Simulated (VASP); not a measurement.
# SiBiS (P4mm) in VASP: relaxation of cell and atoms with PBE

Aim: the relaxation of cell and atoms of SiBiS with PBE.

All numbers are computed with VASP 6.6.1; they aren't measurements. Logs are shortened: lines on timing, memory, paths and dates and some standing lists are left out, and cuts for length are marked.

## Step 1: The cell of the first run

Symmetry: P4mm, No. 99, tetragonal system. Conventional cell: a = 3.264 Å, b = 3.264 Å, c = 7.108 Å, α = 90.00°, β = 90.00°, γ = 90.00°. Within 3.3 Å of Si (site symmetry 4mm) lie 4 S at 2.41 Å and 1 Bi at 2.73 Å and 4 Si at 3.26 Å. Within 3.6 Å of Bi (site symmetry 4mm) lie 1 Si at 2.73 Å and 4 Bi at 3.26 Å. Within 3.3 Å of S (site symmetry 4mm) lie 4 Si at 2.41 Å and 4 S at 3.26 Å.

## Step 2: Relaxation of cell and atoms, PBE

Input file INCAR:

```
SYSTEM = SiBiS
  PREC = Accurate
  ENCUT = 600
  EDIFF = 1E-6
  ISMEAR = 0
  SIGMA = 0.1
  LREAL = .FALSE.
  LASPH = .TRUE.
  NELM = 60
  ALGO = Normal
  ISIF = 3
  LWAVE = .FALSE.
  LCHARG = .FALSE.
  GGA = PE
  IBRION = 2
  NSW = 100
  EDIFFG = -0.01
```

Input file KPOINTS:

```
regular mesh
0
G
  14 14 8
  0 0 0
```

Input file POSCAR:

```
SiBiS
1.0
    3.2636911489      0.0000000000      0.0000000000
    0.0000000000      3.2636911489      0.0000000000
    0.0000000000      0.0000000000      7.1084123380
Si Bi S
1 1 1
Direct
    0.0000000000      0.0000000000      0.9292487403
    0.0000000000      0.0000000000      0.5447824580
    0.5000000000      0.5000000000      0.0259688017
```

Potentials or basis: VASP PAW PBE potentials, release 64 (Si, Bi_d, S).

Started as:

```sh
cat potpaw_PBE.64/Si/POTCAR potpaw_PBE.64/Bi_d/POTCAR potpaw_PBE.64/S/POTCAR > POTCAR
mpirun -np 1 vasp_std > vasp.out
```

OUTCAR:

```text
SYSTEM = SiBiS
   PREC = Accurate
   ENCUT = 600
   EDIFF = 1E-6
   ISMEAR = 0
   LREAL = .FALSE.
   LASPH = .TRUE.
   NELM = 60
   ISIF = 3
   GGA = PE
   IBRION = 2
   NSW = 100
   EDIFFG = -0.01

 ion  position               nearest neighbor table
   1  0.000  0.000  0.929-   3 2.41   3 2.41   3 2.41   3 2.41   2 2.73
   2  0.000  0.000  0.545-   1 2.73
   3  0.500  0.500  0.026-   1 2.41   1 2.41   1 2.41   1 2.41

  LATTYP: Found a simple tetragonal cell.
 ALAT       =     3.2636911489
 C/A-ratio  =     2.1780285002

  Lattice vectors:

 A1 = (   3.2636911489,   0.0000000000,   0.0000000000)
 A2 = (   0.0000000000,   3.2636911489,   0.0000000000)
 A3 = (   0.0000000000,   0.0000000000,   7.1084123380)

Analysis of symmetry for initial positions (statically):
=====================================================================
 Subroutine PRICEL returns:
 Original cell was already a primitive cell.

 Routine SETGRP: Setting up the symmetry group for a
 simple tetragonal supercell.

 Subroutine GETGRP returns: Found  8 space group operations
 (whereof  8 operations were pure point group operations)
 out of a pool of 16 trial point group operations.

The static configuration has the point symmetry C_4v.

Analysis of symmetry for dynamics (positions and initial velocities):
=====================================================================
 Subroutine PRICEL returns:
 Original cell was already a primitive cell.

 Routine SETGRP: Setting up the symmetry group for a
 simple tetragonal supercell.

 Subroutine GETGRP returns: Found  8 space group operations
 (whereof  8 operations were pure point group operations)
 out of a pool of 16 trial point group operations.

The dynamic configuration has the point symmetry C_4v.

 Subroutine INISYM returns: Found  8 space group operations
 (whereof  8 operations are pure point group operations),
 and found     1 'primitive' translations

----------------------------------------------------------------------------------------

                                     Primitive cell

  volume of cell :      75.7165

  direct lattice vectors                    reciprocal lattice vectors
     3.263691149  0.000000000  0.000000000     0.306401542  0.000000000  0.000000000
     0.000000000  3.263691149  0.000000000     0.000000000  0.306401542  0.000000000
     0.000000000  0.000000000  7.108412338     0.000000000  0.000000000  0.140678390

[... 96 lines left out ...]
   NELECT =      25.0000    total number of electrons
   NUPDOWN=      -1.0000    fix difference up-down
   EMIN   =  10.00;   EMAX   =-10.00  energy-range for DOS
   EFERMI =   0.00;   METHOD = LEGACY
   ISMEAR =     0;   SIGMA  =   0.10  broadening in eV -4-tet -1-fermi 0-gaus
   EFERMI_NEDOS =   21; number of points for ismear=-14 and -15
   IALGO  =     38    algorithm
   IMIX   =      4    mixing-type and parameters
     AMIX     =   0.40;   BMIX     =  1.00
     AMIX_MAG =   1.60;   BMIX_MAG =  1.00
  volume/ion in A,a.u.               =      25.24       170.32
  Fermi-wavevector in a.u.,A,eV,Ry     =   1.131509  2.138242 17.419704  1.280312
  Thomas-Fermi vector in A             =   2.268208
   LORBIT       =      0    0 simple, 1 ext, 2 COOP (PROOUT), +10 PAW based schemes
   GGA     = PE    functional components
   LHFCALC =     F    Hartree Fock is set to
   AEXX    =    0.0000 exact exchange contribution
   IVDW    =     0    specifies the selected vdW correction
   LEPSILON=     F    determine dielectric tensor
   LRPA    =     F    only Hartree local field effects (RPA)
 conjugate gradient relaxation of ions
 non-spin polarized calculation
 Gauss-broadening in eV      SIGMA  =   0.10
  energy-cutoff  :      600.00
  volume of cell :       75.72
 maximum number of plane-waves:      2560
 NGX is ok and might be reduce to    28

--------------------------------------- Ionic step        1  -------------------------------------------

 number of electron      24.9999996 magnetization

 Free energy of the ion-electron system (eV)
  ---------------------------------------------------
  ext. energy  EPLUGINS =         0.00000000
  ---------------------------------------------------
  free energy    TOTEN  =       -13.47359824 eV

  energy without entropy =      -13.46704390  energy(sigma->0) =      -13.47032107

------------------------ aborting loop because EDIFF is reached ----------------------------------------

  FORCE on cell =-STRESS in cart. coord.  units (eV):
  Direction    XX          YY          ZZ          XY          YZ          ZX
  --------------------------------------------------------------------------------------
  -------------------------------------------------------------------------------------
  Total       -0.0149682     -0.0149682     -0.0472281      0.0000000      0.0000000      0.0000000
  in kB       -0.3167309     -0.3167309     -0.9993555      0.0000000      0.0000000      0.0000000
  external PRESSURE =      -0.5442725 kB  Pullay stress =       0.0000000 kB
[... 98 lines left out ...]
--------------------------------------- Ionic step        4  -------------------------------------------

 number of electron      24.9999996 magnetization

 Free energy of the ion-electron system (eV)
  ---------------------------------------------------
  ext. energy  EPLUGINS =         0.00000000
  ---------------------------------------------------
  free energy    TOTEN  =       -13.47484540 eV

  energy without entropy =      -13.46789305  energy(sigma->0) =      -13.47136923

 E-fermi :   6.1288     XC(G=0):  -9.4315

 val. band max:        6.1130205030   @ k =   0.4286   0.2857   0.3750
 cond. band min:       6.1320795520   @ k =   0.2143   0.1429   0.3750
 fundamental gap:      0.0190590490
 Fermi energy:         6.1287688370

 k-point     1 :       0.0000    0.0000    0.0000
  band No.  band energies     occupation
      1     -16.7632      2.00000
      2     -16.6261      2.00000
      3     -16.4809      2.00000
      4     -16.4809      2.00000
      5     -16.4512      2.00000
      6      -9.7061      2.00000
[... 433 lines left out ...]
      3     -16.5528      2.00000
      4     -16.5103      2.00000
      5     -16.4715      2.00000
      6      -8.1140      2.00000
[... 8 lines left out ...]
     15       9.2575      0.00000
     16       9.7448      0.00000

 [... further k-points ...]

------------------------ aborting loop because EDIFF is reached ----------------------------------------

  FORCE on cell =-STRESS in cart. coord.  units (eV):
  Direction    XX          YY          ZZ          XY          YZ          ZX
  --------------------------------------------------------------------------------------
  -------------------------------------------------------------------------------------
  Total        0.0130037      0.0130037      0.0285989      0.0000000      0.0000000      0.0000000
  in kB        0.2756844      0.2756844      0.6063077      0.0000000      0.0000000      0.0000000
  external PRESSURE =       0.3858922 kB  Pullay stress =       0.0000000 kB
[... 18 lines left out ...]
  FREE ENERGIE OF THE ION-ELECTRON SYSTEM (eV)
  ---------------------------------------------------
  free  energy   TOTEN  =       -13.4748453997 eV

  energy  without entropy=      -13.4678930506  energy(sigma->0) =      -13.47136923

 reached required accuracy - stopping structural energy minimisation
```

OSZICAR:

```text
N       E                     dE             d eps       ncg     rms          rms(c)
DAV:   1     0.199889627105E+03    0.19989E+03   -0.13091E+04  5760   0.170E+03
DAV:   2     0.465593166330E+01   -0.19523E+03   -0.19335E+03  6176   0.394E+02
[... 25 lines left out ...]
   3 F= -.13474581E+02 E0= -.13471157E+02  d E =-.982605E-03
       N       E                     dE             d eps       ncg     rms          rms(c)
DAV:   1    -0.134759328605E+02   -0.13527E-02   -0.59942E-02  6536   0.194E+00    0.145E-01
DAV:   2    -0.134752352474E+02    0.69761E-03   -0.28351E-03  8984   0.509E-01    0.866E-02
DAV:   3    -0.134748483748E+02    0.38687E-03   -0.88352E-04  8480   0.267E-01    0.204E-02
DAV:   4    -0.134748453322E+02    0.30426E-05   -0.10591E-04  8448   0.735E-02    0.122E-02
DAV:   5    -0.134748453997E+02   -0.67540E-07   -0.48276E-06  7392   0.180E-02
   4 F= -.13474845E+02 E0= -.13471369E+02  d E =-.264552E-03
```

CONTCAR:

```text
SiBiS
   1.00000000000000
     3.2594819079555877    0.0000000000000000    0.0000000000000000
     0.0000000000000000    3.2594819079555877    0.0000000000000000
     0.0000000000000000    0.0000000000000000    7.1132741725939246
  Si              Bi              S
     1     1     1
Direct
     1.0000000000000000    1.0000000000000000    0.9275514155284722
     0.0000000000000000    1.0000000000000000    0.5450148645600403
     0.5000000000000000    0.5000000000000000    0.0274337199114875

  0.00000000E+00  0.00000000E+00  0.00000000E+00
  0.00000000E+00  0.00000000E+00  0.00000000E+00
  0.00000000E+00  0.00000000E+00  0.00000000E+00
```

Wall time 3.8 min (1 thread of Intel Xeon 6975P-C (Granite Rapids), shared host); peak memory 0.44 GiB.

What came out:

| Property | Result |
| --- | --- |
| Free energy | -13.4748 eV |
| Relaxed volume | 25.19 Å³/atom |
| Relaxed cell | a = 3.259 Å, b = 3.259 Å, c = 7.113 Å, α = 90.00°, β = 90.00°, γ = 90.00° |
| Space group after relaxing (to 0.1 Å) | P4mm (No. 99) |
| Energy gained by relaxing | 0.4 meV/atom |
| Ionic steps | 4 |
| Pressure after relaxing | 0.0 GPa |
| Largest force after relaxing | 0.008 eV/Å |
| Band gap on the k mesh | zero (an odd number of electrons rules out a gap without spin polarisation) |

Forces on the atoms (eV/Å):
```
Si   0.000  0.000  0.003
Bi   0.000  0.000 -0.008
S    0.000  0.000  0.005
```

The path:
```csv
step,energy change (eV),largest force (eV/Å),pressure (GPa),volume (Å³)
1,0.0000,0.1256,-0.05,75.72
2,-0.0009,0.0547,-0.02,75.62
3,-0.0010,0.0388,0.02,75.57
4,-0.0012,0.0079,0.04,75.57
```

Final structure:
```
CELL_PARAMETERS angstrom
3.25948 0.00000 0.00000
0.00000 3.25948 0.00000
0.00000 0.00000 7.11327
ATOMIC_POSITIONS crystal
Si 0.00000 0.00000 0.92755
Bi 0.00000 0.00000 0.54501
S 0.50000 0.50000 0.02743
```

Levels at points of the mesh, in eV from the Fermi level:
```tsv
k point	band 8	band 9	band 10	band 11	band 12	band 13	band 14	band 15	band 16
(0.00, 0.00, 0.00)	-6.95	-3.72	-3.72	-1.91	-1.47	2.43	2.82	3.70	3.70
(0.50, 0.00, 0.00)	-9.51	-4.52	-3.70	-3.42	-2.34	1.91	2.45	2.78	3.92
(0.50, 0.50, 0.00)	-7.42	-7.42	-5.90	-2.70	-2.31	-2.31	-1.02	2.22	2.22
(0.00, 0.00, 0.50)	-6.39	-3.72	-3.72	-3.28	-1.20	2.82	3.29	3.56	3.56
(0.50, 0.00, 0.50)	-9.69	-4.92	-3.04	-2.80	-2.34	1.15	1.93	2.05	3.71
(0.50, 0.50, 0.50)	-7.41	-7.41	-6.06	-2.72	-2.43	-2.43	-0.37	2.77	2.77
```

Caveat: spin-orbit coupling is left out, which moves the levels of the heavy elements; an odd number of electrons without spin polarisation forces a metal; a magnetic or distorted state may lie lower.
